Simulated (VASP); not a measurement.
# TiCl2 in VASP: a series of runs

Aim: see how the results for TiCl2 move with the level of theory and the settings. Levels: r2SCAN, PBE. Tasks: single point.

Everything below comes from runs of VASP 6.6.1. Logs are shortened: lines on timing, memory, paths and dates and some standing lists are left out, and cuts for length are marked.

### 1 The cell of the first run

The cell holds a sheet with vacuum, 3 atoms: a = 3.277 Å, b = 3.277 Å, c = 29.738 Å, α = 90.00°, β = 90.00°, γ = 120.00°.

### 2 Single point, r2SCAN

POSCAR reads:

```
TiCl2
1.0
    3.2774855749     -0.0000002847      0.0000000000
   -1.6387425409      2.8383859107      0.0000000000
    0.0000000000      0.0000000000     29.7377532000
Ti Cl
1 2
Direct
    0.0000000000      0.0000000000      0.2858319505
    0.6666666667      0.3333333333      0.2326158869
    0.6666666667      0.3333333333      0.3390480141
```

INCAR.step1 reads:

```
ALGO = Normal
DIPOL = 0.5 0.5 0.286
EDIFF = 1E-4
ENCUT = 520
GGA = PE
IDIPOL = 3
ISMEAR = 0
LASPH = True
LCHARG = False
LDIPOL = True
LREAL = False
LWAVE = True
NBANDS = 20
NELM = 60
PREC = Accurate
SIGMA = 0.02
```

INCAR.step2 reads:

```
ALGO = Normal
DIPOL = 0.5 0.5 0.286
EDIFF = 1E-7
ENCUT = 520
IDIPOL = 3
ISIF = 2
ISMEAR = 0
ISTART = 1
LASPH = True
LCHARG = True
LDIPOL = True
LELF = True
LMIXTAU = True
LREAL = False
LVACPOTAV = True
LVHAR = True
LWAVE = False
METAGGA = R2SCAN
NBANDS = 20
NELM = 60
PREC = Accurate
SIGMA = 0.02
```

KPOINTS reads:

```
k-points
0
Gamma
  9 9 1
```

Potentials or basis: VASP PAW PBE potentials, release 64 (Ti_sv, Cl).

The run is started by

```console
$ cat potpaw_PBE.64/Ti_sv/POTCAR potpaw_PBE.64/Cl/POTCAR > POTCAR
$ cp INCAR.step1 INCAR
$ mpirun -np 1 vasp_std > vasp.out
$ cp INCAR.step2 INCAR
$ mpirun -np 1 vasp_std > vasp.out
```

OUTCAR:

```text
EDIFF = 1E-7
   ENCUT = 520
   ISIF = 2
   ISMEAR = 0
   ISTART = 1
   LASPH = True
   LREAL = False
   METAGGA = R2SCAN
   NELM = 60
   PREC = Accurate

 ion  position               nearest neighbor table
   1  0.000  0.000  0.286-   2 2.47   3 2.47   2 2.47   3 2.47   2 2.47   3 2.47
   2  0.667  0.333  0.233-   1 2.47   1 2.47   1 2.47
   3  0.667  0.333  0.339-   1 2.47   1 2.47   1 2.47

  LATTYP: Found a hexagonal cell.
 ALAT       =     3.2774855749
 C/A-ratio  =     9.0733437327

  Lattice vectors:

 A1 = (   3.2774855749,  -0.0000002847,   0.0000000000)
 A2 = (  -1.6387425409,   2.8383859107,   0.0000000000)
 A3 = (   0.0000000000,   0.0000000000,  29.7377532000)

Analysis of symmetry for initial positions (statically):
=====================================================================
 Subroutine PRICEL returns:
 Original cell was already a primitive cell.

 Routine SETGRP: Setting up the symmetry group for a
 hexagonal supercell.

 Subroutine GETGRP returns: Found 12 space group operations
 (whereof  6 operations were pure point group operations)
 out of a pool of 24 trial point group operations.

The static configuration has the point symmetry C_3v.
 The point group associated with its full space group is D_3h.

Analysis of symmetry for dynamics (positions and initial velocities):
=====================================================================
 Subroutine PRICEL returns:
 Original cell was already a primitive cell.

 Routine SETGRP: Setting up the symmetry group for a
 hexagonal supercell.

 Subroutine GETGRP returns: Found 12 space group operations
 (whereof  6 operations were pure point group operations)
 out of a pool of 24 trial point group operations.

The dynamic configuration has the point symmetry C_3v.
 The point group associated with its full space group is D_3h.

 Subroutine INISYM returns: Found 12 space group operations
 (whereof  6 operations are pure point group operations),
 and found     1 'primitive' translations

----------------------------------------------------------------------------------------

                                     Primitive cell

  volume of cell :     276.6434

  direct lattice vectors                    reciprocal lattice vectors
     3.277485575 -0.000000285  0.000000000     0.305111961  0.176156437  0.000000000
    -1.638742541  2.838385911  0.000000000     0.000000031  0.352312928  0.000000000
     0.000000000  0.000000000 29.737753200     0.000000000  0.000000000  0.033627288

[... 78 lines left out ...]
   ISIF   =      2    stress and relaxation
   ISYM   =      2    0-nonsym 1-usesym 2-fastsym
   POTIM  = 0.5000    time-step for ionic-motion
   TEBEG  =    0.0;   TEEND  =   0.0 temperature during run
   PSTRESS=    0.0 pullay stress
   NELECT =      26.0000    total number of electrons
   NUPDOWN=      -1.0000    fix difference up-down
   EMIN   =  10.00;   EMAX   =-10.00  energy-range for DOS
   EFERMI =   0.00;   METHOD = LEGACY
   ISMEAR =     0;   SIGMA  =   0.02  broadening in eV -4-tet -1-fermi 0-gaus
   EFERMI_NEDOS =   21; number of points for ismear=-14 and -15
   IALGO  =     38    algorithm
   IMIX   =      4    mixing-type and parameters
     AMIX     =   0.40;   BMIX     =  1.00
     AMIX_MAG =   1.60;   BMIX_MAG =  1.00
  volume/ion in A,a.u.               =      92.21       622.29
  Fermi-wavevector in a.u.,A,eV,Ry     =   0.744319  1.406559  7.537776  0.554011
  Thomas-Fermi vector in A             =   1.839643
   LORBIT       =      0    0 simple, 1 ext, 2 COOP (PROOUT), +10 PAW based schemes
   METAGGA = R2SCAN    functional components
   LHFCALC =     F    Hartree Fock is set to
   AEXX    =    0.0000 exact exchange contribution
   IVDW    =     0    specifies the selected vdW correction
   LEPSILON=     F    determine dielectric tensor
   LRPA    =     F    only Hartree local field effects (RPA)
 non-spin polarized calculation
 Gauss-broadening in eV      SIGMA  =   0.02
  energy-cutoff  :      520.00
  volume of cell :      276.64
 maximum number of plane-waves:      7496
   NGX = 13   NGY = 13   NGZ =111

 dipolmoment           0.000000      0.000000      0.000000 electrons x Angstroem

 number of electron      25.9999994 magnetization

 dipolmoment           0.000000      0.000000     -0.000000 electrons x Angstroem

 Free energy of the ion-electron system (eV)
  ---------------------------------------------------
  ext. energy  EPLUGINS =         0.00000000
  ---------------------------------------------------
  free energy    TOTEN  =       -30.31786724 eV

  energy without entropy =      -30.31786724  energy(sigma->0) =      -30.31786724

 E-fermi :  -2.0179     XC(G=0):  -2.3782

 val. band max:       -2.1729177714   @ k =   0.3333   0.3333   0.0000
 cond. band min:      -1.1266271371   @ k =   0.1111   0.1111   0.0000
 fundamental gap:      1.0462906343
 Fermi energy:        -2.0179316528

 k-point     1 :       0.0000    0.0000    0.0000
  band No.  band energies     occupation
      1     -62.0901      2.00000
      2     -37.4008      2.00000
      3     -37.2212      2.00000
      4     -37.2212      2.00000
      5     -20.8652      2.00000
      6     -20.2375      2.00000
[... 265 lines left out ...]
     19       4.6527      0.00000
     20       6.5703      0.00000

------------------------ aborting loop because EDIFF is reached ----------------------------------------

 vacuum level on the upper side and lower side of the slab       (xc-potential included)        -0.022        -0.022

  FORCE on cell =-STRESS in cart. coord.  units (eV):
  Direction    XX          YY          ZZ          XY          YZ          ZX
  --------------------------------------------------------------------------------------
  -------------------------------------------------------------------------------------
  Total       -0.2730704     -0.2730704     -0.1176919      0.0000000      0.0000000      0.0000000
  in kB       -1.5814841     -1.5814841     -0.6816115      0.0000000      0.0000000      0.0000000
  external PRESSURE =      -1.2815266 kB  Pullay stress =       0.0000000 kB

 VOLUME and BASIS-vectors are now :
 -----------------------------------------------------------------------------
  energy-cutoff  :      520.00
  volume of cell :      276.64
      direct lattice vectors                 reciprocal lattice vectors
     3.277485575 -0.000000285  0.000000000     0.305111961  0.176156437  0.000000000
    -1.638742541  2.838385911  0.000000000     0.000000031  0.352312928  0.000000000
     0.000000000  0.000000000 29.737753200     0.000000000  0.000000000  0.033627288

 POSITION                                       TOTAL-FORCE (eV/Angst)
 -----------------------------------------------------------------------------------
      0.00000      0.00000      8.50000        -0.000000      0.000000      0.000000
      1.63874      0.94613      6.91747        -0.000000     -0.000000      0.022686
      1.63874      0.94613     10.08253         0.000000     -0.000000     -0.022686
 -----------------------------------------------------------------------------------
    total drift:                               -0.000000      0.000000     -0.000183

  FREE ENERGIE OF THE ION-ELECTRON SYSTEM (eV)
  ---------------------------------------------------
  free  energy   TOTEN  =       -30.3178672363 eV

  energy  without entropy=      -30.3178672363  energy(sigma->0) =      -30.31786724

 vacuum level on the upper side and lower side of the slab         2.212         2.212
```

OUTCAR.step1:

```text
EDIFF = 1E-4
   ENCUT = 520
   GGA = PE
   ISMEAR = 0
   LASPH = True
   LREAL = False
   NELM = 60
   PREC = Accurate

 ion  position               nearest neighbor table
[... 488 lines left out ...]
      1.63874      0.94613      6.91747         0.000000     -0.000000     -0.020218
      1.63874      0.94613     10.08253         0.000000     -0.000000      0.020218
 -----------------------------------------------------------------------------------
    total drift:                               -0.000000      0.000000     -0.000127

  FREE ENERGIE OF THE ION-ELECTRON SYSTEM (eV)
  ---------------------------------------------------
  free  energy   TOTEN  =       -16.0663041238 eV

  energy  without entropy=      -16.0663041238  energy(sigma->0) =      -16.06630412

 vacuum level on the upper side and lower side of the slab         1.917         1.916
```

Wall time 5.5 min (1 thread of Intel Xeon 6975P-C (Granite Rapids), shared host); peak memory 0.39 GiB.

Results:

| Item | Value |
| --- | --- |
| Free energy | -30.3179 eV |
| Largest force | 0.023 eV/Å |
| Band gap on the k mesh | 1.05 eV (least direct gap 1.24 eV) |
| Ionisation potential of the upper face | 4.38 eV |

Forces in eV/Å, atoms in the order of the input:
```
Ti   0.000  0.000  0.000
Cl   0.000  0.000  0.023
Cl   0.000  0.000 -0.023
```

Levels at points of the mesh, in eV from the valence-band top:
```
           k point  band 11  band 12  band 13  band 14  band 15  band 16
(0.00, 0.00, 0.00)    -3.97    -3.97    -0.17     1.12     1.12     1.53
```

Caveat: the PAW data sets were made with another functional, which shifts forces and pressure a little.

[end of part 1 of 2]
